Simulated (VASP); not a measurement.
Wanted: the native input for a VASP 6.6.1 run.

| Property | Result |
| --- | --- |
| Task | single point |
| Functional | PBE |
| Potentials or basis | VASP PAW PBE potentials, release 64 (Nb_sv) |
| Cutoff | 520 eV |
| k mesh | 16 × 16 × 16 |
| Occupations | fermi-dirac, width 0.08 eV |
| Spin | no spin polarisation |
| Dipole correction | no |
| Further INCAR settings | ALGO = Normal; EDIFF = 1e-06; NBANDS = 12 |

The structure of Nb lies in POSCAR:

```
Nb
1.0
   -1.6325142308      1.6325142308      1.6325142308
    1.6325142308     -1.6325142308      1.6325142308
    1.6325142308      1.6325142308     -1.6325142308
Nb
1
Direct
    0.0000000000      0.0000000000      0.0000000000
```

This cell differs from its parent crystal: volume scaled by 0.96.

One way to write it, as run:

INCAR

```
PREC = Accurate
ENCUT = 520
EDIFF = 1E-6
ISMEAR = -1
SIGMA = 0.08
LREAL = False
LASPH = True
NELM = 60
ALGO = Normal
ISIF = 2
LWAVE = False
LCHARG = False
GGA = PE
NBANDS = 12
```

KPOINTS

```
regular mesh
0
Gamma
  16 16 16
```

Potentials or basis: VASP PAW PBE potentials, release 64 (Nb_sv).

Command:

```console
$ cat potpaw_PBE.64/Nb_sv/POTCAR > POTCAR
$ mpirun -np 1 vasp_std > vasp.out
```

Results of the run:

```
Pressure : 7.2 GPa
```

Run time: 27 s on 1 thread of Intel Xeon 8259CL, with other jobs on the host, peak memory 0.16 GiB.
